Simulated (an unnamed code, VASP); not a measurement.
# Pd in VASP and in the unnamed code

INCAR

```
SYSTEM = Pd
  PREC = Accurate
  ENCUT = 520
  EDIFF = 1E-7
  ISMEAR = -1
  SIGMA = 0.05
  LREAL = .FALSE.
  LASPH = .TRUE.
  NELM = 150
  ALGO = Normal
  ISIF = 2
  LWAVE = .FALSE.
  LCHARG = .FALSE.
  ISPIN = 2
  MAGMOM = 0.5 -0.5
  LORBIT = 11
  LMAXMIX = 4
  GGA = RP
  NBANDS = 21
```

File KPOINTS:

```
regular mesh
0
G
  12 12 12
  0 0 0
```

POSCAR

```
Pd
1.0
    0.0000000000      2.5321049562      2.5321049562
    2.5321049562      0.0000000000      2.5321049562
    2.5321049562      2.5321049562      0.0000000000
Pd
2
Direct
    0.0000000000      0.0000000000      0.0000000000
    0.5000000000      0.5000000000      0.5000000000
```

Input for the unnamed code:

```yaml
crystal:
  lattice:
    - [0.0, 2.5321049562, 2.5321049562]
    - [2.5321049562, 0.0, 2.5321049562]
    - [2.5321049562, 2.5321049562, 0.0]
  atoms:
    - { symbol: Pd, position: [0.0, 0.0, 0.0], spin: 0.5 }
    - { symbol: Pd, position: [0.5, 0.5, 0.5], spin: -0.5 }
hamiltonian:
  xc: rpbe
  pseudopotentials:
    kind: paw
    paw:
      Pd: "pseudopotentials/Pd.paw"
basis:
  ecutwfc: 420
  fft_grid_basis: typed
kpoints:
  mp_grid: { grid: [12, 12, 12], shift: [0, 0, 0] }
magnetization:
  spin_polarized: true
scf:
  occupations: { method: fermi_dirac, width: 0.05 }
  lower_state_search: "off"
output:
  stress: true
```

Alike in both runs: task single point; functional RPBE; k mesh 12 × 12 × 12; occupations fermi-dirac, width 0.05 eV; collinear spin.

|  | VASP | unnamed code |
| --- | --- | --- |
| version | VASP 6.6.1 | unnamed code |
| potentials or method | VASP PAW PBE potentials, release 64 (Pd) | plane waves (420 eV) with PAW, scalar-relativistic |
| plane-wave cutoff (eV) | 520 | 420 |
| valence electrons in the cell | 20 | 36 |

```csv
,VASP,unnamed code,unnamed code less VASP
pressure (GPa),18.7,19.2,+0.51
net moment per atom (μB),0.00,0.00,0.000
```

VASP's potentials were made for PBE, not for RPBE. VASP's potentials hold 20 valence electrons a cell and the unnamed code's 36, so a difference there can come from the potentials and not from the codes. The unnamed code's warnings: seeded moment not kept.
